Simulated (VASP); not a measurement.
# Be (Pm-3n) in VASP: relaxation of cell and atoms with revPBE

Aim: the relaxation of cell and atoms of Be with revPBE.

All numbers are computed with VASP 6.6.1; they aren't measurements. Logs are shortened: lines on timing, memory, paths and dates and some standing lists are left out, and cuts for length are marked.

## 1. The cell of the first run

Symmetry: Pm-3n, No. 223, cubic system. Conventional cell: a = 4.019 Å, b = 4.019 Å, c = 4.019 Å, α = 90.00°, β = 90.00°, γ = 90.00°. Within 3.0 Å of Be (site symmetry m-3) lie 12 Be at 2.25 Å. Be (site symmetry -4m2) has 14 Be at 2.01 to 2.46 Å within 2.7 Å.

## 2. Relaxation of cell and atoms, revPBE

INCAR

```
  ALGO = Normal
  EDIFF = 1E-7
  EDIFFG = -0.01
  ENCUT = 600
  GGA = RE
  GGA_COMPAT = F
  IBRION = 2
  ISIF = 3
  ISMEAR = -1
  LASPH = T
  LCHARG = F
  LREAL = F
  LWAVE = F
  NELM = 120
  NELMIN = 4
  NSW = 80
  PREC = Accurate
  SIGMA = 0.1
```

KPOINTS

```
k-points
0
Gamma
  6 6 6
```

POSCAR

```
Be
1.0
    4.0186902025      0.0000000000      0.0000000000
    0.0000000000      4.0186902025      0.0000000000
    0.0000000000      0.0000000000      4.0186902025
Be
8
Direct
    0.0000000000      0.0000000000      0.0000000000
    0.5000000000      0.5000000000      0.5000000000
    0.2500000000      0.0000000000      0.5000000000
    0.7500000000      0.0000000000      0.5000000000
    0.5000000000      0.2500000000      0.0000000000
    0.5000000000      0.7500000000      0.0000000000
    0.0000000000      0.5000000000      0.2500000000
    0.0000000000      0.5000000000      0.7500000000
```

Potentials or basis: VASP PAW PBE potentials, release 64 (Be).

Launch:

```bash
$ cat potpaw_PBE.64/Be/POTCAR > POTCAR
$ mpirun -np 1 vasp_std > vasp.out
```

OUTCAR:

```text
EDIFF = 1E-7
   EDIFFG = -0.01
   ENCUT = 600
   GGA = RE
   IBRION = 2
   ISIF = 3
   ISMEAR = -1
   LASPH = T
   LREAL = F
   NELM = 120
   NELMIN = 4
   NSW = 80
   PREC = Accurate

 ion  position               nearest neighbor table
   1  0.000  0.000  0.000-   3 2.25   4 2.25   5 2.25   6 2.25   7 2.25   8 2.25   3 2.25   4 2.25
                             7 2.25   8 2.25   5 2.25   6 2.25
   2  0.500  0.500  0.500-   3 2.25   4 2.25   5 2.25   6 2.25   7 2.25   8 2.25   5 2.25   6 2.25
                             3 2.25   4 2.25   7 2.25   8 2.25
   3  0.250  0.000  0.500-   4 2.01   4 2.01   1 2.25   1 2.25   2 2.25   2 2.25
   4  0.750  0.000  0.500-   3 2.01   3 2.01   1 2.25   1 2.25   2 2.25   2 2.25
   5  0.500  0.250  0.000-   6 2.01   6 2.01   1 2.25   2 2.25   2 2.25   1 2.25
   6  0.500  0.750  0.000-   5 2.01   5 2.01   1 2.25   2 2.25   2 2.25   1 2.25
   7  0.000  0.500  0.250-   8 2.01   8 2.01   1 2.25   2 2.25   1 2.25   2 2.25
   8  0.000  0.500  0.750-   7 2.01   7 2.01   1 2.25   2 2.25   1 2.25   2 2.25

  LATTYP: Found a simple cubic cell.
 ALAT       =     4.0186902025

  Lattice vectors:

 A1 = (   4.0186902025,   0.0000000000,   0.0000000000)
 A2 = (   0.0000000000,   4.0186902025,   0.0000000000)
 A3 = (   0.0000000000,   0.0000000000,   4.0186902025)

Analysis of symmetry for initial positions (statically):
=====================================================================
 Subroutine PRICEL returns:
 Original cell was already a primitive cell.

 Routine SETGRP: Setting up the symmetry group for a
 simple cubic supercell.

 Subroutine GETGRP returns: Found 48 space group operations
 (whereof 24 operations were pure point group operations)
 out of a pool of 48 trial point group operations.

The static configuration has the point symmetry T_h .
 The point group associated with its full space group is O_h .

Analysis of symmetry for dynamics (positions and initial velocities):
=====================================================================
 Subroutine PRICEL returns:
 Original cell was already a primitive cell.

 Routine SETGRP: Setting up the symmetry group for a
 simple cubic supercell.

 Subroutine GETGRP returns: Found 48 space group operations
 (whereof 24 operations were pure point group operations)
 out of a pool of 48 trial point group operations.

The dynamic configuration has the point symmetry T_h .
 The point group associated with its full space group is O_h .

 Subroutine INISYM returns: Found 48 space group operations
 (whereof 24 operations are pure point group operations),
 and found     1 'primitive' translations

----------------------------------------------------------------------------------------

                                     Primitive cell

  volume of cell :      64.9013

  direct lattice vectors                    reciprocal lattice vectors
     4.018690203  0.000000000  0.000000000     0.248837295  0.000000000  0.000000000
     0.000000000  4.018690203  0.000000000     0.000000000  0.248837295  0.000000000
     0.000000000  0.000000000  4.018690203     0.000000000  0.000000000  0.248837295

  length of vectors
     4.018690203  4.018690203  4.018690203     0.248837295  0.248837295  0.248837295

  position of ions in fractional coordinates (direct lattice)
     0.000000000  0.000000000  0.000000000
     0.500000000  0.500000000  0.500000000
     0.250000000  0.000000000  0.500000000
     0.750000000  0.000000000  0.500000000
     0.500000000  0.250000000  0.000000000
     0.500000000  0.750000000  0.000000000
     0.000000000  0.500000000  0.250000000
     0.000000000  0.500000000  0.750000000

  ion indices of the primitive-cell ions
   primitive index   ion index
                 1           1
                 2           2
                 3           3
                 4           4
                 5           5
                 6           6
                 7           7
                 8           8

----------------------------------------------------------------------------------------

 KPOINTS: k-points

Automatic generation of k-mesh.
 Grid dimensions read from file:
 generate k-points for:    6    6    6

 Generating k-lattice:

  Cartesian coordinates                     Fractional coordinates (reciprocal lattice)
     0.041472883  0.000000000  0.000000000     0.166666667  0.000000000  0.000000000
     0.000000000  0.041472883  0.000000000     0.000000000  0.166666667  0.000000000
     0.000000000  0.000000000  0.041472883     0.000000000  0.000000000  0.166666667

  Length of vectors
     0.041472883  0.041472883  0.041472883

  Shift w.r.t. Gamma in fractional coordinates (k-lattice)
     0.000000000  0.000000000  0.000000000

 Subroutine IBZKPT returns following result:
 ===========================================

 Found     20 irreducible k-points:

 Following reciprocal coordinates:
            Coordinates               Weight
  0.000000  0.000000  0.000000      1.000000
  0.166667  0.000000  0.000000      6.000000
  0.333333  0.000000  0.000000      6.000000
  0.500000  0.000000  0.000000      3.000000
  0.166667  0.166667  0.000000     12.000000
  0.333333  0.166667  0.000000     24.000000
[... 12 lines left out ...]
  0.500000  0.500000  0.333333      6.000000
  0.500000  0.500000  0.500000      1.000000
   k-points           NKPTS =     20   k-points in BZ     NKDIM =     20   number of bands    NBANDS=     13
   number of dos      NEDOS =    301   number of ions     NIONS =      8
   total plane-waves  NPLWV =  32768
   dimension x,y,z NGX =    32 NGY =   32 NGZ =   32
   dimension x,y,z NGXF=    64 NGYF=   64 NGZF=   64
   ions per type =               8
   NGX,Y,Z   is equivalent  to a cutoff of  13.24, 13.24, 13.24 a.u.
   NGXF,Y,Z  is equivalent  to a cutoff of  26.48, 26.48, 26.48 a.u.
 SYSTEM =  unknown system
   PREC   = accura    normal or accurate (medium, high low for compatibility)
   ISTART =      0    job   : 0-new  1-cont  2-samecut
   ICHARG =      2    charge: 1-file 2-atom 10-const
   ISPIN  =      1    spin polarized calculation?
   LNONCOLLINEAR =      F non collinear calculations
   LSORBIT =      F    spin-orbit coupling
   LASPH  =      T    aspherical Exc in radial PAW
   ENCUT  =  600.0 eV  44.10 Ry    6.64 a.u.   8.03  8.03  8.03*2*pi/ulx,y,z
   NELM   =    120;   NELMIN=  4; NELMDL= -5     # of ELM steps
   EDIFF  = 0.1E-06   stopping-criterion for ELM
   LREAL  =      F    real-space projection
   EDIFFG = -.1E-01   stopping-criterion for IOM
   NSW    =     80    number of steps for IOM
   IBRION =      2    ionic relax: 0-MD 1-quasi-New 2-CG
   NFREE  =      1    steps in history (QN), initial steepest desc. (CG)
   ISIF   =      3    stress and relaxation
   ISYM   =      2    0-nonsym 1-usesym 2-fastsym
   POTIM  = 0.5000    time-step for ionic-motion
   TEBEG  =    0.0;   TEEND  =   0.0 temperature during run
   PSTRESS=    0.0 pullay stress
   NELECT =      16.0000    total number of electrons
   NUPDOWN=      -1.0000    fix difference up-down
   EMIN   =  10.00;   EMAX   =-10.00  energy-range for DOS
   EFERMI =   0.00;   METHOD = LEGACY
   ISMEAR =    -1;   SIGMA  =   0.10  broadening in eV -4-tet -1-fermi 0-gaus
   EFERMI_NEDOS =   21; number of points for ismear=-14 and -15
   IALGO  =     38    algorithm
   IMIX   =      4    mixing-type and parameters
     AMIX     =   0.40;   BMIX     =  1.00
     AMIX_MAG =   1.60;   BMIX_MAG =  1.00
  volume/ion in A,a.u.               =       8.11        54.75
  Fermi-wavevector in a.u.,A,eV,Ry     =   1.026511  1.939825 14.336798  1.053725
  Thomas-Fermi vector in A             =   2.160408
   LORBIT       =      0    0 simple, 1 ext, 2 COOP (PROOUT), +10 PAW based schemes
   GGA     = RE    functional components
   LHFCALC =     F    Hartree Fock is set to
   AEXX    =    0.0000 exact exchange contribution
   IVDW    =     0    specifies the selected vdW correction
   LEPSILON=     F    determine dielectric tensor
   LRPA    =     F    only Hartree local field effects (RPA)
 conjugate gradient relaxation of ions
 non-spin polarized calculation
  energy-cutoff  :      600.00
  volume of cell :       64.90
 maximum number of plane-waves:      2192
   NGX = 17   NGY = 17   NGZ = 17

--------------------------------------- Ionic step        1  -------------------------------------------

 number of electron      16.0000000 magnetization

 Free energy of the ion-electron system (eV)
  ---------------------------------------------------
  ext. energy  EPLUGINS =         0.00000000
  ---------------------------------------------------
  free energy    TOTEN  =       -27.62185893 eV

  energy without entropy =      -27.57005749  energy(sigma->0) =      -27.59595821

------------------------ aborting loop because EDIFF is reached ----------------------------------------

  FORCE on cell =-STRESS in cart. coord.  units (eV):
  Direction    XX          YY          ZZ          XY          YZ          ZX
  --------------------------------------------------------------------------------------
  -------------------------------------------------------------------------------------
  Total        0.8524239      0.8524239      0.8524239     -0.0000000     -0.0000000     -0.0000000
  in kB       21.0432406     21.0432406     21.0432406     -0.0000000     -0.0000000     -0.0000000
  external PRESSURE =      21.0432406 kB  Pullay stress =       0.0000000 kB

 VOLUME and BASIS-vectors are now :
 -----------------------------------------------------------------------------
  energy-cutoff  :      600.00
  volume of cell :       64.90
      direct lattice vectors                 reciprocal lattice vectors
     4.018690203  0.000000000  0.000000000     0.248837295  0.000000000  0.000000000
     0.000000000  4.018690203  0.000000000     0.000000000  0.248837295  0.000000000
     0.000000000  0.000000000  4.018690203     0.000000000  0.000000000  0.248837295
[... 43 lines left out ...]
 POSITION                                       TOTAL-FORCE (eV/Angst)
 -----------------------------------------------------------------------------------
     -0.00000      4.03935      0.00000         0.000000     -0.000000     -0.000000
      2.01967      2.01967      2.01967         0.000000     -0.000000     -0.000000
      1.00984     -0.00000      2.01967        -0.000000     -0.000000      0.000000
      3.02951      0.00000      2.01967         0.000000      0.000000     -0.000000
      2.01967      1.00984      4.03935        -0.000000     -0.000000      0.000000
      2.01967      3.02951     -0.00000        -0.000000      0.000000      0.000000
     -0.00000      2.01967      1.00984        -0.000000      0.000000      0.000000
      4.03935      2.01967      3.02951         0.000000      0.000000     -0.000000
 -----------------------------------------------------------------------------------
    total drift:                               -0.000000     -0.000000      0.000000

  FREE ENERGIE OF THE ION-ELECTRON SYSTEM (eV)
  ---------------------------------------------------
  free  energy   TOTEN  =       -27.6293761264 eV

  energy  without entropy=      -27.5775878061  energy(sigma->0) =      -27.60348197

--------------------------------------- Ionic step        3  -------------------------------------------

 number of electron      16.0000000 magnetization

 Free energy of the ion-electron system (eV)
  ---------------------------------------------------
  ext. energy  EPLUGINS =         0.00000000
  ---------------------------------------------------
  free energy    TOTEN  =       -27.62956247 eV

  energy without entropy =      -27.57777876  energy(sigma->0) =      -27.60367062

 E-fermi :   6.5693     XC(G=0): -10.4588

 val. band max:        6.5084300641   @ k =   0.3333   0.3333   0.0000
 cond. band min:       6.5969319311   @ k =   0.5000   0.3333   0.0000
 fundamental gap:      0.0885018670
 Fermi energy:         6.5692829194

 k-point     1 :       0.0000    0.0000    0.0000
  band No.  band energies     occupation
      1      -4.4001      2.00000
      2       1.6968      2.00000
      3       1.6968      2.00000
      4       1.6968      2.00000
      5       2.9586      2.00000
      6       2.9586      2.00000
      7       3.3660      2.00000
      8       8.5404      0.00000
      9       8.5404      0.00000
     10       8.5404      0.00000
     11      10.0900      0.00000
     12      10.0929      0.00000
     13      10.0932      0.00000

 k-point     2 :       0.1667    0.0000    0.0000
  band No.  band energies     occupation
      1      -4.2092      2.00000
      2       0.2769      2.00000
      3       1.8983      2.00000
      4       1.8983      2.00000
      5       3.0460      2.00000
      6       3.2444      2.00000
      7       4.6744      2.00000
      8       7.1982      0.00371
      9       7.1982      0.00371
     10       7.8319      0.00001
     11       9.6182      0.00000
[... 310 lines left out ...]
 POSITION                                       TOTAL-FORCE (eV/Angst)
 -----------------------------------------------------------------------------------
      0.00000     -0.00000      0.00000         0.000000      0.000000      0.000000
      2.02176      2.02176      2.02176         0.000000      0.000000      0.000000
      1.01088     -0.00000      2.02176         0.000000     -0.000000      0.000000
      3.03264      0.00000      2.02176        -0.000000      0.000000     -0.000000
      2.02176      1.01088     -0.00000        -0.000000      0.000000     -0.000000
      2.02176      3.03264     -0.00000         0.000000      0.000000      0.000000
     -0.00000      2.02176      1.01088        -0.000000      0.000000      0.000000
     -0.00000      2.02176      3.03264         0.000000     -0.000000      0.000000
 -----------------------------------------------------------------------------------
    total drift:                               -0.000000      0.000000      0.000000

  FREE ENERGIE OF THE ION-ELECTRON SYSTEM (eV)
  ---------------------------------------------------
  free  energy   TOTEN  =       -27.6295624692 eV

  energy  without entropy=      -27.5777787620  energy(sigma->0) =      -27.60367062

 reached required accuracy - stopping structural energy minimisation
```

Run time: 48 s. Hardware: 1 thread of Intel Xeon 8481C, shared host; peak memory 0.17 GiB.

What came out:

* Free energy: -27.6296 eV
* Relaxed volume: 8.26 Å³/atom
* Relaxed cell: a = 4.044 Å, b = 4.044 Å, c = 4.044 Å, α = 90.00°, β = 90.00°, γ = 90.00°
* Space group after relaxing (to 0.1 Å): Pm-3n (No. 223)
* Energy gained by relaxing: 1.0 meV/atom
* Ionic steps: 3
* Pressure after relaxing: 0.0 GPa
* Band gap on the k mesh: zero (bands 8 and 9 overlap by 2.43 eV)

Step by step:
| step | energy change (eV) | largest force (eV/Å) | pressure (GPa) | volume (Å³) |
| --- | --- | --- | --- | --- |
| 1 | 0.0000 | 0.0000 | 2.10 | 64.90 |
| 2 | -0.0075 | 0.0000 | 0.33 | 65.91 |
| 3 | -0.0077 | 0.0000 | -0.02 | 66.11 |

Final structure:
```
CELL_PARAMETERS angstrom
4.04353 0.00000 0.00000
0.00000 4.04353 0.00000
0.00000 0.00000 4.04353
ATOMIC_POSITIONS crystal
Be 0.00000 0.00000 0.00000
Be 0.50000 0.50000 0.50000
Be 0.25000 0.00000 0.50000
Be 0.75000 0.00000 0.50000
Be 0.50000 0.25000 0.00000
Be 0.50000 0.75000 0.00000
Be 0.00000 0.50000 0.25000
Be 0.00000 0.50000 0.75000
```

Caveat: the PAW data sets were made with another functional, which shifts forces and pressure a little.

The gap in the log of VASP goes by the Fermi energy; the results here count the filled bands.